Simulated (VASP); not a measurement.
Set up this calculation in VASP 6.6.1, as the native input.

| Property | Result |
| --- | --- |
| Task | relaxation of cell and atoms |
| Functional | PBE |
| Potentials or basis | VASP PAW PBE potentials, release 64 (Cl) |
| Cutoff | 500 eV |
| k mesh | 16 × 16 × 16 |
| Occupations | fermi-dirac, width 0.05 eV |
| Spin | no spin polarisation |
| Target pressure | 11 GPa |
| Dipole correction | no |
| Further INCAR settings | ALGO = Normal; EDIFF = 1e-07; IBRION = 2; EDIFFG = -0.005; NSW = 60; ISIF = 3 |

The structure of Cl lies in POSCAR:

```
Cl
1.0
   -1.6245751127      1.6245751127      1.6245751127
    1.6245751127     -1.6245751127      1.6245751127
    1.6245751127      1.6245751127     -1.6245751127
Cl
1
Direct
    0.0000000000      0.0000000000      0.0000000000
```

The input as run:

INCAR

```
ALGO = Normal
EDIFF = 1E-7
EDIFFG = -0.005
ENCUT = 500
GGA = PE
GGA_COMPAT = False
IBRION = 2
ISIF = 3
ISMEAR = -1
LASPH = True
LCHARG = False
LREAL = False
LWAVE = False
NELM = 120
NELMIN = 4
NSW = 60
PREC = Accurate
PSTRESS = 110.0
SIGMA = 0.05
```

KPOINTS

```
k-points
0
Gamma
  16 16 16
```

Potentials or basis: VASP PAW PBE potentials, release 64 (Cl).

Run with:

```bash
$ cat potpaw_PBE.64/Cl/POTCAR > POTCAR
$ mpirun -np 1 vasp_std > vasp.out
```

Results of the run:

```json
{
 "Relaxed volume": "17.39 Å³/atom",
 "Relaxed cell": "a = 2.827 Å, b = 2.827 Å, c = 2.827 Å, α = 109.47°, β = 109.47°, γ = 109.47°",
 "Space group after relaxing (to 0.1 Å)": "Im-3m (No. 229)",
 "Energy change on relaxing (the run minimises the enthalpy)": "-17.4 meV/atom",
 "Ionic steps": "3",
 "Pressure after relaxing": "11.0 GPa",
 "Band gap on the k mesh": "zero (an odd number of electrons rules out a gap without spin polarisation)"
}
```

Caveat: the cell is relaxed towards a set pressure, so the run minimises the enthalpy, not the energy; an odd number of electrons without spin polarisation forces a metal; a magnetic or distorted state may lie lower.

It took 22 s on 1 thread of Intel Xeon 8481C, with other jobs on the host, peak memory 0.14 GiB.
